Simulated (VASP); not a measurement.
# H18CO10 in VASP: a series of runs, part 2 of 2

VASP 6.6.1. The steps go on from the part before.

### Step 4. Single point, r2SCAN+D3(BJ)

POSCAR reads:

```
H18CO10
1.0
    7.3304170000      0.0000000000      0.0000000000
    0.0000000000      7.3304170000      0.0000000000
    0.0000000000      0.0000000000      7.3304170000
O H C
10 18 1
Direct
    0.4442721335      0.7386210089      0.3141158272
    1.0888057255      0.6261308190      0.2729585507
    0.1032410571      0.4194986452      0.9190473066
    0.7730665254      0.7696560782      0.1028863706
    0.7941567308      1.0434604198      0.4518160427
    0.5475541160      0.3255749298      0.5675120529
    0.7994906702      0.5739373354      0.7278439958
   -0.0260285329      0.1573307494      0.1436616771
    0.1171283980      0.1000079532      0.6276586994
    0.1837958195     -0.0976479237      0.8530892581
    0.3854896659      0.8227635617      0.3952162612
    0.3321093466      0.6947217327      0.2526322854
    1.1160756612      0.5042823621      0.2996691730
    0.9644608213      0.6478758303      0.2262081407
    0.1210981585      0.5304336711      1.0060137097
    0.0396839634      0.4837787537      0.8244551435
    0.6864275252      0.7880315676      0.2104382329
    0.8322582467      0.8869618195      0.1064741610
    0.8639481219      1.0703893107      0.3422179120
    0.7966668199      0.9103165618      0.4551582809
    0.6158312685      0.2500130620      0.4875166038
    0.5166008973      0.4257056590      0.4969840051
    0.7286352195      0.4740930837      0.6809162426
    0.7711021078      0.6037855691      0.8509202137
   -0.0006684476      0.2431921676      0.0464912160
    0.0845790901      0.1025726094      0.1824589242
   -0.0001773433      0.0361234566      0.6032944647
    0.3199954382      0.1331574998      0.8064479824
    0.2118296954      0.0361643819      0.7710338989
```

INCAR.step1 reads:

```
SYSTEM = H18CO10
PREC = Accurate
ENCUT = 580
ISMEAR = -1
SIGMA = 0.05
LREAL = .FALSE.
LASPH = .TRUE.
NELM = 120
NBANDS = 61
GGA = PE
ALGO = Normal
EDIFF = 1E-5
LWAVE = .TRUE.
LCHARG = .FALSE.
GGA_COMPAT = .FALSE.
```

INCAR.step2 reads:

```
SYSTEM = H18CO10
PREC = Accurate
ENCUT = 580
EDIFF = 1E-6
ISMEAR = -1
SIGMA = 0.05
LREAL = .FALSE.
LASPH = .TRUE.
NELM = 120
ALGO = Normal
ISIF = 2
LWAVE = .FALSE.
LCHARG = .FALSE.
METAGGA = R2SCAN
LMIXTAU = .TRUE.
IVDW = 12
VDW_S6 = 1.0
VDW_S8 = 0.78981345
VDW_A1 = 0.49484001
VDW_A2 = 5.73083694
NBANDS = 61
ISTART = 1
GGA_COMPAT = .FALSE.
```

KPOINTS reads:

```
Automatic mesh
0
G
  1 1 1
  0 0 0
```

Potentials or basis: VASP PAW PBE potentials, release 64 (O, H, C).

On the command line:

```
> cat potpaw_PBE.64/O/POTCAR potpaw_PBE.64/H/POTCAR potpaw_PBE.64/C/POTCAR > POTCAR
> cp INCAR.step1 INCAR
> mpirun -np 1 vasp_gam > vasp.out
> cp INCAR.step2 INCAR
> mpirun -np 1 vasp_gam > vasp.out
```

OUTCAR:

```text
SYSTEM = H18CO10
   PREC = Accurate
   ENCUT = 580
   EDIFF = 1E-6
   ISMEAR = -1
   LREAL = .FALSE.
   LASPH = .TRUE.
   NELM = 120
   ISIF = 2
   METAGGA = R2SCAN
   IVDW = 12
   ISTART = 1
 IVDW          = 12

 ion  position               nearest neighbor table
   1  0.444  0.739  0.314-  11 0.96  12 0.99
   2  0.089  0.626  0.273-  13 0.94  14 0.99
   3  0.103  0.419  0.919-  16 0.96  15 1.04
   4  0.773  0.770  0.103-  18 0.96  17 1.02
   5  0.794  0.043  0.452-  19 0.97  20 0.98
   6  0.548  0.326  0.568-  22 0.93  21 0.95
[... 311 lines left out ...]
  Total      -0.73865     2.71423     0.58632     0.86742    -4.16765    -0.56063
  in kB      -3.00444    11.04007     2.38484     3.52819   -16.95179    -2.28036
  external pressure =        3.47 kB  Pullay stress =        0.00 kB

 VOLUME and BASIS-vectors are now :
 -----------------------------------------------------------------------------
  energy-cutoff  :      580.00
  volume of cell :      393.90
      direct lattice vectors                 reciprocal lattice vectors
     7.330417000  0.000000000  0.000000000     0.136417887  0.000000000  0.000000000
     0.000000000  7.330417000  0.000000000     0.000000000  0.136417887  0.000000000
     0.000000000  0.000000000  7.330417000     0.000000000  0.000000000  0.136417887

 POSITION                                       TOTAL-FORCE (eV/Angst)
 -----------------------------------------------------------------------------------
      3.25670      5.41440      2.30260        -0.703183     -0.353530     -0.371964
      0.65098      4.58980      2.00090        -0.073880      1.944912     -0.594644
      0.75680      3.07510      6.73700         0.684624      2.193026      2.305193
      5.66690      5.64190      0.75420        -0.858578      0.219318      2.263158
      5.82150      0.31858      3.31200         0.213002     -1.050930      0.086547
      4.01380      2.38660      4.16010         0.263195     -0.996529      1.578272
[... 21 lines left out ...]
      2.34570      0.97610      5.91160         0.176232      0.144133     -0.291584
      1.55280      0.26510      5.65200         0.700703      3.288759     -1.594336
 -----------------------------------------------------------------------------------
    total drift:                               -0.001213      0.000857      0.003224

  FREE ENERGIE OF THE ION-ELECTRON SYSTEM (eV)
  ---------------------------------------------------
  free  energy   TOTEN  =      -158.3269464127 eV

  energy  without entropy=     -158.3269464127  energy(sigma->0) =     -158.32694641
```

Wall time 2.4 min (1 thread of Intel Xeon Platinum 8375C at 2.90GHz (Ice Lake), shared host); peak memory 0.53 GiB.

What came out:

```yaml
Free_energy: -158.3269 eV
Pressure: 0.3 GPa
Largest_force: 4.115 eV/Å
Dispersion_energy_per_atom: -0.013 eV
```

Forces in eV/Å, atoms in the order of the input:
```
O   -0.703 -0.354 -0.372
O   -0.074  1.945 -0.595
O    0.685  2.193  2.305
O   -0.859  0.219  2.263
O    0.213 -1.051  0.087
O    0.263 -0.997  1.578
O    1.209  0.607 -0.889
O   -1.164 -0.623  0.741
O   -0.320 -0.049 -0.227
O   -0.971 -3.492  1.949
H    0.252  0.390  0.579
H    0.724  0.101  0.001
H   -0.426 -1.593  0.425
H    0.304 -0.434  0.016
H   -0.083 -2.197 -1.278
H   -0.735 -0.074 -1.027
H    0.305 -0.821 -1.767
H    0.489  0.469 -0.729
H   -0.095  0.664 -0.319
H   -0.375  0.295  0.317
H    0.634 -1.004 -0.380
H   -0.842  2.070 -1.221
H   -0.633 -0.442  0.322
H   -0.600  0.023  0.626
H    0.425  0.631 -0.524
H    0.995 -0.167 -0.179
H    0.504  0.258  0.184
H    0.176  0.144 -0.292
C    0.701  3.289 -1.594
```

Caveat: the k points lie up to 0.86 Å⁻¹ apart, too coarse for converged energies, forces and pressures; the PAW data sets were made with another functional, which shifts forces and pressure a little.

### Step 5. Overview

| cell | pressure (GPa) | largest force (eV/Å) |
| --- | --- | --- |
| as given, atomic positions A | -1.1 | 4.09 |
| as given, atomic positions B | -0.9 | 3.36 |
| as given, atomic positions C | 0.3 | 4.12 |

Alike in all rows: task single point; level r2SCAN+D3(BJ); potentials or basis VASP PAW PBE potentials, release 64 (O, H, C); no spin polarisation; k mesh 1 × 1 × 1; cutoff (eV) 580; smearing fermi-dirac 0.05 eV.

Caveats: all runs use coarse meshes; the PAW data sets were made with another functional, which shifts forces and pressure a little.

Absolute energies hang on the potentials; compare differences alone.
